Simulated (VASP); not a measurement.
Wanted: the native input for a VASP 6.6.1 run.

```
Task                   : relaxation of cell and atoms
Functional             : PBE
Potentials or basis    : VASP PAW PBE potentials, release 64 (Pt, Se)
Cutoff                 : 600 eV
k mesh                 : 10 × 10 × 12
Occupations            : gaussian, width 0.1 eV
Spin                   : no spin polarisation
Dipole correction      : no
Further INCAR settings : ALGO = Normal; EDIFF = 1e-06; IBRION = 2; EDIFFG = -0.01; NSW = 100; ISIF = 3
```

The structure of PtSe2 lies in POSCAR:

```
PtSe2
1.0
    2.7130915752     -3.6940126989      0.0000000000
    2.7130915752      3.6940126989      0.0000000000
    0.0000000000      0.0000000000      3.7094250778
Pt Se
1 2
Direct
    0.0000000000      0.0000000000      0.5939835134
    0.0000000000      0.5000000000      0.3350210083
    0.5000000000      0.0000000000      0.3350210083
```

The cell was generated, and may not be a known phase.

These files were run (other wordings do the same):

INCAR

```
PREC = Accurate
ENCUT = 600
EDIFF = 1E-6
ISMEAR = 0
SIGMA = 0.1
LREAL = False
LASPH = True
NELM = 80
ALGO = Normal
ISIF = 3
LWAVE = False
LCHARG = False
GGA = PE
IBRION = 2
NSW = 100
EDIFFG = -0.01
```

KPOINTS

```
regular mesh
0
Gamma
  10 10 12
```

Potentials or basis: VASP PAW PBE potentials, release 64 (Pt, Se).

The run is started by

```bash
$ cat potpaw_PBE.64/Pt/POTCAR potpaw_PBE.64/Se/POTCAR > POTCAR
$ mpirun -np 1 vasp_std > vasp.out
```

Results of the run:

```json
{
  "Relaxed volume": "26.75 Å³/atom",
  "Relaxed cell": "a = 4.640 Å, b = 4.640 Å, c = 3.956 Å, α = 90.00°, β = 90.00°, γ = 109.57°",
  "Space group after relaxing (to 0.1 Å)": "Cmm2 (No. 35)",
  "Energy gained by relaxing": "12.7 meV/atom",
  "Ionic steps": "21",
  "Pressure after relaxing": "0.0 GPa",
  "Largest force after relaxing": "0.003 eV/Å",
  "Band gap on the k mesh": "zero (bands 11 and 12 overlap by 0.45 eV)"
}
```

Caveat: spin-orbit coupling is left out, which moves the levels of the heavy elements.

It took 78 min on 1 thread of Intel Xeon 8259CL (shared host), peak memory 0.49 GiB.
